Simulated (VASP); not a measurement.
# NdAgO4 (F-43m) in VASP: notebook

Runs on NdAgO4. Level: PBE. Tasks: single point, relaxation of cell and atoms.

All numbers are computed with VASP 6.6.1; they aren't measurements. Logs are shortened: lines on timing, memory, paths and dates and some standing lists are left out, and cuts for length are marked.

### 1 The cell of the first run

The structure is cubic, space group F-43m (No. 216). Conventional cell: a = 6.589 Å, b = 6.589 Å, c = 6.589 Å, α = 90.00°, β = 90.00°, γ = 90.00°. Nd (site symmetry -43m) has 12 O at 2.73 Å and 4 Ag at 2.85 Å within 3.6 Å. Ag (site symmetry -43m) has 12 O at 2.73 Å and 4 Nd at 2.85 Å within 3.6 Å. Within 3.0 Å of O (site symmetry 3m) lie 6 O at 2.31 to 2.35 Å and 3 Nd at 2.73 Å and 3 Ag at 2.73 Å.

The cell was built from a structure type or drawn by symmetry, and may not be a known phase.

### 2 Single point, PBE

Contents of INCAR:

```
  PREC = Accurate
  ENCUT = 600
  EDIFF = 1E-6
  ISMEAR = 0
  SIGMA = 0.1
  LREAL = F
  LASPH = T
  NELM = 200
  ALGO = Normal
  ISIF = 2
  LWAVE = F
  LCHARG = F
  GGA = PE
  NBANDS = 32
  GGA_COMPAT = F
  LMAXMIX = 6
```

Contents of KPOINTS:

```
Automatic mesh
0
Gamma
  4 4 4
```

Contents of POSCAR:

```
NdAgO4
1.0
    0.0000000000      3.2947299198      3.2947299198
    3.2947299198      0.0000000000      3.2947299198
    3.2947299198      3.2947299198      0.0000000000
Nd Ag O
1 1 4
Direct
    0.2500000000      0.2500000000      0.2500000000
    0.0000000000      0.0000000000      0.0000000000
    0.1286041559      0.6237986147      0.6237986147
    0.6237986147      0.1286041559      0.6237986147
    0.6237986147      0.6237986147      0.1286041559
    0.6237986147      0.6237986147      0.6237986147
```

Potentials or basis: VASP PAW PBE potentials, release 64 (Nd_3, Ag, O), 4f in core.

Launch:

```sh
> cat potpaw_PBE.64/Nd_3/POTCAR potpaw_PBE.64/Ag/POTCAR potpaw_PBE.64/O/POTCAR > POTCAR
> mpirun -np 1 vasp_std > vasp.out
```

OUTCAR:

```text
PREC = Accurate
   ENCUT = 600
   EDIFF = 1E-6
   ISMEAR = 0
   LREAL = F
   LASPH = T
   NELM = 200
   ISIF = 2
   GGA = PE

 ion  position               nearest neighbor table
   1  0.250  0.250  0.250-   3 2.73   4 2.73   3 2.73   5 2.73   4 2.73   5 2.73   5 2.73   3 2.73
                             6 2.73   4 2.73   6 2.73   6 2.73   2 2.85   2 2.85   2 2.85   2 2.85
   2  0.000  0.000  0.000-   4 2.73   5 2.73   6 2.73   3 2.73   5 2.73   6 2.73   3 2.73   4 2.73
                             6 2.73   3 2.73   4 2.73   5 2.73   1 2.85   1 2.85   1 2.85   1 2.85
   3  0.129  0.624  0.624-   1 2.73   1 2.73   1 2.73   2 2.73   2 2.73   2 2.73
   4  0.624  0.129  0.624-   1 2.73   1 2.73   1 2.73   2 2.73   2 2.73   2 2.73
   5  0.624  0.624  0.129-   1 2.73   1 2.73   1 2.73   2 2.73   2 2.73   2 2.73
   6  0.624  0.624  0.624-   1 2.73   1 2.73   1 2.73   2 2.73   2 2.73   2 2.73

  LATTYP: Found a face centered cubic cell.
 ALAT       =     6.5894598396

  Lattice vectors:

 A1 = (   0.0000000000,   3.2947299198,   3.2947299198)
 A2 = (   3.2947299198,   0.0000000000,   3.2947299198)
 A3 = (   3.2947299198,   3.2947299198,   0.0000000000)

Analysis of symmetry for initial positions (statically):
=====================================================================
 Subroutine PRICEL returns:
 Original cell was already a primitive cell.

 Routine SETGRP: Setting up the symmetry group for a
 face centered cubic supercell.

 Subroutine GETGRP returns: Found 24 space group operations
 (whereof 24 operations were pure point group operations)
 out of a pool of 48 trial point group operations.

The static configuration has the point symmetry T_d .

Analysis of symmetry for dynamics (positions and initial velocities):
=====================================================================
 Subroutine PRICEL returns:
 Original cell was already a primitive cell.

 Routine SETGRP: Setting up the symmetry group for a
 face centered cubic supercell.

 Subroutine GETGRP returns: Found 24 space group operations
 (whereof 24 operations were pure point group operations)
 out of a pool of 48 trial point group operations.

The dynamic configuration has the point symmetry T_d .

 Subroutine INISYM returns: Found 24 space group operations
 (whereof 24 operations are pure point group operations),
 and found     1 'primitive' translations

----------------------------------------------------------------------------------------

                                     Primitive cell

  volume of cell :      71.5302

  direct lattice vectors                    reciprocal lattice vectors
     0.000000000  3.294729920  3.294729920    -0.151757507  0.151757507  0.151757507
     3.294729920  0.000000000  3.294729920     0.151757507 -0.151757507  0.151757507
     3.294729920  3.294729920  0.000000000     0.151757507  0.151757507 -0.151757507

  length of vectors
     4.659451737  4.659451737  4.659451737     0.262851713  0.262851713  0.262851713

  position of ions in fractional coordinates (direct lattice)
     0.250000000  0.250000000  0.250000000
     0.000000000  0.000000000  0.000000000
     0.128604156  0.623798615  0.623798615
     0.623798615  0.128604156  0.623798615
     0.623798615  0.623798615  0.128604156
     0.623798615  0.623798615  0.623798615

  ion indices of the primitive-cell ions
   primitive index   ion index
                 1           1
                 2           2
                 3           3
                 4           4
                 5           5
                 6           6

----------------------------------------------------------------------------------------

 KPOINTS: Automatic mesh

Automatic generation of k-mesh.
 Grid dimensions read from file:
 generate k-points for:    4    4    4

 Generating k-lattice:

  Cartesian coordinates                     Fractional coordinates (reciprocal lattice)
    -0.037939377  0.037939377  0.037939377     0.250000000  0.000000000  0.000000000
     0.037939377 -0.037939377  0.037939377     0.000000000  0.250000000  0.000000000
     0.037939377  0.037939377 -0.037939377     0.000000000  0.000000000  0.250000000

  Length of vectors
     0.065712928  0.065712928  0.065712928

  Shift w.r.t. Gamma in fractional coordinates (k-lattice)
     0.000000000  0.000000000  0.000000000

 Subroutine IBZKPT returns following result:
 ===========================================

 Found      8 irreducible k-points:

 Following reciprocal coordinates:
            Coordinates               Weight
  0.000000  0.000000  0.000000      1.000000
  0.250000  0.000000  0.000000      8.000000
  0.500000  0.000000  0.000000      4.000000
  0.250000  0.250000  0.000000      6.000000
  0.500000  0.250000  0.000000     24.000000
 -0.250000  0.250000  0.000000     12.000000
  0.500000  0.500000  0.000000      3.000000
 -0.250000  0.500000  0.250000      6.000000
   k-points           NKPTS =      8   k-points in BZ     NKDIM =      8   number of bands    NBANDS=     32
   number of dos      NEDOS =    301   number of ions     NIONS =      6
   total plane-waves  NPLWV =  64000
   dimension x,y,z NGX =    40 NGY =   40 NGZ =   40
   dimension x,y,z NGXF=    80 NGYF=   80 NGZF=   80
   ions per type =               1   1   4
   NGX,Y,Z   is equivalent  to a cutoff of  14.27, 14.27, 14.27 a.u.
   NGXF,Y,Z  is equivalent  to a cutoff of  28.54, 28.54, 28.54 a.u.
 SYSTEM =  unknown system
   PREC   = accura    normal or accurate (medium, high low for compatibility)
   ISTART =      0    job   : 0-new  1-cont  2-samecut
   ICHARG =      2    charge: 1-file 2-atom 10-const
   ISPIN  =      1    spin polarized calculation?
   LNONCOLLINEAR =      F non collinear calculations
   LSORBIT =      F    spin-orbit coupling
   LASPH  =      T    aspherical Exc in radial PAW
   ENCUT  =  600.0 eV  44.10 Ry    6.64 a.u.   9.31  9.31  9.31*2*pi/ulx,y,z
   NELM   =    200;   NELMIN=  2; NELMDL= -5     # of ELM steps
   EDIFF  = 0.1E-05   stopping-criterion for ELM
   LREAL  =      F    real-space projection
   EDIFFG = 0.1E-04   stopping-criterion for IOM
   NSW    =      0    number of steps for IOM
   IBRION =     -1    ionic relax: 0-MD 1-quasi-New 2-CG
   NFREE  =      0    steps in history (QN), initial steepest desc. (CG)
   ISIF   =      2    stress and relaxation
   ISYM   =      2    0-nonsym 1-usesym 2-fastsym
   POTIM  = 0.5000    time-step for ionic-motion
   TEBEG  =    0.0;   TEEND  =   0.0 temperature during run
   PSTRESS=    0.0 pullay stress
   NELECT =      46.0000    total number of electrons
   NUPDOWN=      -1.0000    fix difference up-down
   EMIN   =  10.00;   EMAX   =-10.00  energy-range for DOS
   EFERMI =   0.00;   METHOD = LEGACY
   ISMEAR =     0;   SIGMA  =   0.10  broadening in eV -4-tet -1-fermi 0-gaus
   EFERMI_NEDOS =   21; number of points for ismear=-14 and -15
   IALGO  =     38    algorithm
   IMIX   =      4    mixing-type and parameters
     AMIX     =   0.40;   BMIX     =  1.00
     AMIX_MAG =   1.60;   BMIX_MAG =  1.00
  volume/ion in A,a.u.               =      11.92        80.45
  Fermi-wavevector in a.u.,A,eV,Ry     =   1.413072  2.670319 27.167739  1.996772
  Thomas-Fermi vector in A             =   2.534755
   LORBIT       =      0    0 simple, 1 ext, 2 COOP (PROOUT), +10 PAW based schemes
   GGA     = PE    functional components
   LHFCALC =     F    Hartree Fock is set to
   AEXX    =    0.0000 exact exchange contribution
   IVDW    =     0    specifies the selected vdW correction
   LEPSILON=     F    determine dielectric tensor
   LRPA    =     F    only Hartree local field effects (RPA)
 non-spin polarized calculation
 Gauss-broadening in eV      SIGMA  =   0.10
  energy-cutoff  :      600.00
  volume of cell :       71.53
 maximum number of plane-waves:      2421
 NGX is ok and might be reduce to    40
   NGX = 19   NGY = 19   NGZ = 19

 number of electron      46.0000004 magnetization

 Free energy of the ion-electron system (eV)
  ---------------------------------------------------
  ext. energy  EPLUGINS =         0.00000000
  ---------------------------------------------------
  free energy    TOTEN  =       -28.09967716 eV

  energy without entropy =      -28.08681810  energy(sigma->0) =      -28.09324763

 E-fermi :   4.9070     XC(G=0): -11.8131

 val. band max:        4.8136502192   @ k =   0.5000   0.0000   0.0000
 cond. band min:       4.9883217107   @ k =  -0.2500   0.5000   0.2500
 fundamental gap:      0.1746714915
 Fermi energy:         4.9070384251

 k-point     1 :       0.0000    0.0000    0.0000
  band No.  band energies     occupation
      1     -32.6425      2.00000
      2     -14.1163      2.00000
      3     -13.7895      2.00000
      4     -13.7895      2.00000
      5     -13.7895      2.00000
      6     -11.3356      2.00000
[... 24 lines left out ...]
     31      11.2832      0.00000
     32      15.8804      0.00000

 k-point     2 :       0.2500    0.0000    0.0000
  band No.  band energies     occupation
      1     -32.6377      2.00000
      2     -14.6212      2.00000
      3     -13.7994      2.00000
      4     -13.7994      2.00000
      5     -13.1068      2.00000
      6     -11.6016      2.00000
[... 24 lines left out ...]
     31      10.9281      0.00000
     32      15.1427      0.00000
[... 173 lines left out ...]
     31      12.3572      0.00000
     32      13.1845      0.00000

 k-point     8 :      -0.2500    0.5000    0.2500
  band No.  band energies     occupation
      1     -32.6297      2.00000
      2     -14.5622      2.00000
      3     -14.1360      2.00000
      4     -14.0478      2.00000
      5     -12.4477      2.00000
      6     -12.0958      2.00000
[... 24 lines left out ...]
     31      12.9014      0.00000
     32      13.2739      0.00000

------------------------ aborting loop because EDIFF is reached ----------------------------------------

  FORCE on cell =-STRESS in cart. coord.  units (eV):
  Direction    XX          YY          ZZ          XY          YZ          ZX
  --------------------------------------------------------------------------------------
  -------------------------------------------------------------------------------------
  Total       -0.1184599     -0.1184599     -0.1184599     -0.0000000      0.0000000     -0.0000000
  in kB       -2.6533371     -2.6533371     -2.6533371     -0.0000000      0.0000000     -0.0000000
  external PRESSURE =      -2.6533371 kB  Pullay stress =       0.0000000 kB

 VOLUME and BASIS-vectors are now :
 -----------------------------------------------------------------------------
  energy-cutoff  :      600.00
  volume of cell :       71.53
      direct lattice vectors                 reciprocal lattice vectors
     0.000000000  3.294729920  3.294729920    -0.151757507  0.151757507  0.151757507
     3.294729920  0.000000000  3.294729920     0.151757507 -0.151757507  0.151757507
     3.294729920  3.294729920  0.000000000     0.151757507  0.151757507 -0.151757507

 POSITION                                       TOTAL-FORCE (eV/Angst)
 -----------------------------------------------------------------------------------
      1.64736      1.64736      1.64736         0.000000      0.000000      0.000000
      0.00000      0.00000      0.00000         0.000000      0.000000      0.000000
      4.11050      2.47896      2.47896        -0.001972      0.001972      0.001972
      2.47896      4.11050      2.47896         0.001972     -0.001972      0.001972
      2.47896      2.47896      4.11050         0.001972      0.001972     -0.001972
      4.11050      4.11050      4.11050        -0.001972     -0.001972     -0.001972
 -----------------------------------------------------------------------------------
    total drift:                                0.000000      0.000000      0.000000

  FREE ENERGIE OF THE ION-ELECTRON SYSTEM (eV)
  ---------------------------------------------------
  free  energy   TOTEN  =       -28.0996771568 eV

  energy  without entropy=      -28.0868180954  energy(sigma->0) =      -28.09324763
```

Wall time 55 s (1 thread of AMD EPYC 7R43 (Zen 3), shared host); peak memory 0.21 GiB.

Results:

* Free energy: -28.0997 eV
* Pressure: -0.3 GPa
* Largest force: 0.003 eV/Å
* Band gap on the k mesh: zero (bands 23 and 24 overlap by 0.23 eV)

Forces in eV/Å, atoms in the order of the input:
```
Nd   0.000  0.000  0.000
Ag   0.000  0.000  0.000
O   -0.002  0.002  0.002
O    0.002 -0.002  0.002
O    0.002  0.002 -0.002
O   -0.002 -0.002 -0.002
```

Levels at points of the mesh, in eV from the Fermi level:
| k point | band 21 | band 22 | band 23 | band 24 | band 25 | band 26 |
| --- | --- | --- | --- | --- | --- | --- |
| (0.00, 0.00, 0.00) | -0.13 | -0.13 | 0.31 | 0.68 | 0.68 | 0.68 |
| (0.50, 0.00, 0.00) | -1.54 | -1.54 | -0.09 | 0.61 | 0.61 | 1.17 |
| (0.50, 0.50, 0.00) | -1.87 | -1.87 | -1.21 | 0.47 | 0.47 | 2.30 |

Caveat: the k points lie up to 0.41 Å⁻¹ apart; spin-orbit coupling is left out, which moves the levels of the heavy elements; the 4f electrons are frozen in the core, so they carry no moment and show no levels; the run has no spin polarisation. With open d or f shells a metallic result of PBE can be an artefact of self-interaction; +U or a hybrid may open a gap.

### 3 Single point, PBE

This run uses another cell than the first one, of 13.39 Å³/atom.

Contents of INCAR:

```
SYSTEM = NdAgO4
  ALGO = Normal
  EDIFF = 1E-6
  ENCUT = 600
  GGA = PE
  GGA_COMPAT = .FALSE.
  ISIF = 2
  ISMEAR = 0
  LASPH = .TRUE.
  LCHARG = .FALSE.
  LMAXMIX = 6
  LREAL = .FALSE.
  LWAVE = .FALSE.
  NBANDS = 32
  NELM = 200
  PREC = Accurate
  SIGMA = 0.1
```

Contents of KPOINTS:

```
k-points
0
G
  4 4 4
  0 0 0
```

Contents of POSCAR:

```
NdAgO4
1.0
    0.0000000000      3.4243940100      3.4243940100
    3.4243940100      0.0000000000      3.4243940100
    3.4243940100      3.4243940100      0.0000000000
Nd Ag O
1 1 4
Direct
    0.2500000000      0.2500000000      0.2500000000
    0.0000000000      0.0000000000      0.0000000000
    0.1239169200      0.6253610300      0.6253610300
    0.6253610300      0.1239169200      0.6253610300
    0.6253610300      0.6253610300      0.1239169200
    0.6253610300      0.6253610300      0.6253610300
```

Potentials or basis: VASP PAW PBE potentials, release 64 (Nd_3, Ag, O), 4f in core.

Launch:

```sh
> cat potpaw_PBE.64/Nd_3/POTCAR potpaw_PBE.64/Ag/POTCAR potpaw_PBE.64/O/POTCAR > POTCAR
> mpirun -np 1 vasp_std > vasp.out
```

It took 46 s on 1 thread of AMD EPYC 7R43 (Zen 3), shared host; peak memory 0.2 GiB.

The run converged. Its results:

- Free energy: -27.7445 eV
- Pressure: -11.4 GPa
- Largest force: 0.300 eV/Å

Forces in eV/Å, atoms in the order of the input:
```
Nd   0.000  0.000  0.000
Ag   0.000  0.000  0.000
O   -0.173  0.173  0.173
O    0.173 -0.173  0.173
O    0.173  0.173 -0.173
O   -0.173 -0.173 -0.173
```

Levels at points of the mesh, in eV from the Fermi level:
```csv
k point,band 19,band 20,band 21,band 22,band 23,band 24,band 25,band 26,band 27,band 28
"(0.00, 0.00, 0.00)",-2.11,-0.08,-0.08,-0.08,0.00,0.59,0.59,0.59,3.87,3.87
"(0.50, 0.00, 0.00)",-1.96,-1.56,-1.39,-1.39,-0.06,0.51,0.51,1.07,4.10,4.10
"(0.50, 0.50, 0.00)",-2.25,-2.16,-1.59,-1.59,-1.04,0.41,0.41,2.03,3.51,3.82
```

Caveat: the k points lie up to 0.40 Å⁻¹ apart; spin-orbit coupling is left out, which moves the levels of the heavy elements; the 4f electrons are frozen in the core, so they carry no moment and show no levels; the run has no spin polarisation.

### 4 Relaxation of cell and atoms, PBE

This run uses another cell than the first one, of 13.39 Å³/atom.

Contents of INCAR:

```
SYSTEM = NdAgO4
PREC = Accurate
ENCUT = 600
EDIFF = 1E-7
ISMEAR = 0
SIGMA = 0.1
LREAL = .False.
LASPH = .True.
NELM = 200
ALGO = Normal
ISIF = 3
LWAVE = .False.
LCHARG = .False.
GGA = PE
IBRION = 2
NSW = 90
EDIFFG = -0.04
GGA_COMPAT = .False.
NELMIN = 4
LMAXMIX = 6
```

Contents of KPOINTS:

```
regular mesh
0
Gamma
  4 4 4
  0 0 0
```

POSCAR is that of step 3.

Launch:

```sh
> cat potpaw_PBE.64/Nd_3/POTCAR potpaw_PBE.64/Ag/POTCAR potpaw_PBE.64/O/POTCAR > POTCAR
> mpirun -np 1 vasp_std > vasp.out
```

It took 2.1 min on 1 thread of AMD EPYC 7R43 (Zen 3), shared host; peak memory 0.23 GiB.

The run converged. Its results:

```
Free energy                           : -28.1178 eV
Relaxed volume                        : 11.91 Å³/atom
Relaxed cell                          : a = 4.658 Å, b = 4.658 Å, c = 4.658 Å, α = 60.00°, β = 60.00°, γ = 60.00°
Space group after relaxing (to 0.1 Å) : F-43m (No. 216)
Energy gained by relaxing             : 62.2 meV/atom
Ionic steps                           : 5
Pressure after relaxing               : -0.2 GPa
Largest force after relaxing          : 0.028 eV/Å
Band gap on the k mesh                : zero (bands 23 and 24 overlap by 0.23 eV)
```

Forces in eV/Å, atoms in the order of the input:
```
Nd   0.000  0.000  0.000
Ag   0.000  0.000  0.000
O   -0.016  0.016  0.016
O    0.016 -0.016  0.016
O    0.016  0.016 -0.016
O   -0.016 -0.016 -0.016
```

The path:
| step | energy change (eV) | largest force (eV/Å) | pressure (GPa) | volume (Å³) |
| --- | --- | --- | --- | --- |
| 1 | 0.0000 | 0.2999 | -11.43 | 80.31 |
| 2 | -0.3584 | 0.0482 | 3.03 | 69.72 |
| 3 | -0.3723 | 0.1005 | 0.13 | 71.22 |
| 4 | -0.3721 | 0.1061 | -0.19 | 71.40 |
| 5 | -0.3733 | 0.0284 | -0.23 | 71.44 |

Final structure:
```
Nd Ag O
1.0
     0.00000    3.29336    3.29336
     3.29336    0.00000    3.29336
     3.29336    3.29336    0.00000
Nd Ag O
1 1 4
Direct
  0.25000 0.25000 0.25000
  0.00000 0.00000 0.00000
  0.12817 0.62394 0.62394
  0.62394 0.12817 0.62394
  0.62394 0.62394 0.12817
  0.62394 0.62394 0.62394
```

Levels at points of the mesh, in eV from the Fermi level:
```
           k point  band 19  band 20  band 21  band 22  band 23  band 24  band 25  band 26  band 27
(0.00, 0.00, 0.00)    -2.26    -0.13    -0.13    -0.13     0.31     0.69     0.69     0.69     4.35
(0.50, 0.00, 0.00)    -2.26    -1.81    -1.55    -1.55    -0.09     0.61     0.61     1.17     4.53
(0.50, 0.50, 0.00)    -2.53    -2.45    -1.87    -1.87    -1.21     0.47     0.47     2.30     3.87
```

Caveat: the k points lie up to 0.41 Å⁻¹ apart in the final cell; spin-orbit coupling is left out, which moves the levels of the heavy elements; the 4f electrons are frozen in the core, so they carry no moment and show no levels; the run has no spin polarisation.

### 5 Summary

```csv
task,cell,gap on the mesh (eV),pressure (GPa),largest force (eV/Å)
single point,"a = 4.659 Å, angles 60.0°, 6 atoms, atomic positions A",none,-0.3,-
single point,"a = 4.843 Å, angles 60.0°, 6 atoms, atomic positions B",-,-11.4,0.30
relaxation of cell and atoms,"relaxed from a = 4.843 Å, angles 60.0°, 6 atoms, atomic positions B",none,-0.2,0.03
```

Alike in all rows: level PBE; potentials or basis VASP PAW PBE potentials, release 64 (Nd_3, Ag, O), 4f in core; no spin polarisation; k mesh 4 × 4 × 4; cutoff (eV) 600; smearing gaussian 0.1 eV.

Caveats: all runs use coarse meshes; spin-orbit coupling is left out, which moves the levels of the heavy elements; the 4f electrons are frozen in the core, so they carry no moment and show no levels; the run has no spin polarisation.

Absolute energies hang on the potentials; compare differences alone.
